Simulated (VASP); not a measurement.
GaN, 2 atoms in the cell. The cell holds a sheet with vacuum, 2 atoms: a = 3.207 Å, b = 3.207 Å, c = 23.800 Å, α = 90.00°, β = 90.00°, γ = 120.00°. 

```yaml
Program: VASP 6.6.1
Task: single point
Functional: PBE
Dispersion: D3(BJ)
Potentials_or_basis: VASP PAW PBE potentials, release 64 (Ga_d, N)
Cutoff: 520 eV
k_mesh: 12 × 12 × 1
Occupations: gaussian, width 0.03 eV
Spin: no spin polarisation
Dipole_correction: yes
Further_INCAR_settings: ALGO = Normal; EDIFF = 1e-06; NBANDS = 16; NELMDL = -8
```

Potentials or basis: VASP PAW PBE potentials, release 64 (Ga_d, N).

The run is started by

```sh
$ cat potpaw_PBE.64/Ga_d/POTCAR potpaw_PBE.64/N/POTCAR > POTCAR
$ mpirun -np 1 vasp_std > vasp.out
```

Hardware: 1 thread of Intel Xeon 8259CL (shared host).

Task: Estimate the wall time of this run.

Result: Wall time 3.4 min on 1 thread of Intel Xeon 8259CL, on a shared host, peak memory 0.32 GiB. Counts: scf iterations 29, k points 19.
